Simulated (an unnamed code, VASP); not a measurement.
**One calculation of Sn, two programs**

INCAR

```
SYSTEM = Sn
ALGO = Normal
EDIFF = 1E-6
ENCUT = 500
GGA = PS
GGA_COMPAT = .FALSE.
ISIF = 2
ISMEAR = -1
LASPH = .TRUE.
LCHARG = .FALSE.
LREAL = .FALSE.
LWAVE = .FALSE.
NBANDS = 13
NELM = 120
PREC = Accurate
SIGMA = 0.05
```

File KPOINTS:

```
k-points
0
G
  10 10 10
  0 0 0
```

POSCAR

```
Sn
1.0
   -2.0091969095      2.0091969095      1.6939751894
    2.0091969095     -2.0091969095      1.6939751894
    2.0091969095      2.0091969095     -1.6939751894
Sn
1
Direct
    0.0000000000      0.0000000000      0.0000000000
```

The input input.yaml:

```yaml
crystal:
  lattice:
    - [-2.0091969095, 2.0091969095, 1.6939751894]
    - [2.0091969095, -2.0091969095, 1.6939751894]
    - [2.0091969095, 2.0091969095, -1.6939751894]
  atoms:
    - { symbol: Sn, position: [0.0, 0.0, 0.0] }
kpoints:
  mp_grid: { grid: [10, 10, 10] }
scf:
  occupations: { method: fermi_dirac, width: 0.05 }
hamiltonian:
  xc: pbesol
  pseudopotentials: { kind: all_electron, lapw: { basis_error: 0.001 } }
output:
  forces: true
  stress: true
  eigenvalues: true
```

Change from the starting cell: strain_z_fixed_volume = 0.02.

Alike in both runs: task single point; functional PBEsol; k mesh 10 × 10 × 10; occupations fermi-dirac, width 0.05 eV; no spin polarisation.

|  | VASP | unnamed code |
| --- | --- | --- |
| version | VASP 6.6.1 | unnamed code |
| potentials or method | VASP PAW PBE potentials, release 64 (Sn_d), cutoff 500 eV | all-electron LAPW, scalar-relativistic |

VASP gave:

```
gap on the k mesh at the Fermi level (eV)                     : none
pressure (GPa)                                                : -2.2
traceless stress, the component that is largest in VASP (GPa) : -0.57
```

Q: Which values does the unnamed code return?

A: gap on the k mesh at the Fermi level (eV): none; pressure (GPa): -2.1; traceless stress, the component that is largest in VASP (GPa): -0.57.

VASP's potentials were made for PBE, not for PBEsol. A gap of «none» marks a metal or a gap that the smearing closes. The unnamed code ran all-electron here, and VASP with PAW potentials.

Run times:

- unnamed code: 6.4 s of wall time on 1 thread of an Intel Xeon Platinum 8488C (Sapphire Rapids), started by `dft run input.yaml --threads 1 --pin off --max-ram 3072MiB --backend cpu --events-out ev --progress --plain --runs-dir out`.

Each time is that of a single run on a shared host, so it is rough. A time includes anything else that the run computed. The unnamed code was a development build. These times show the scale of the cost.
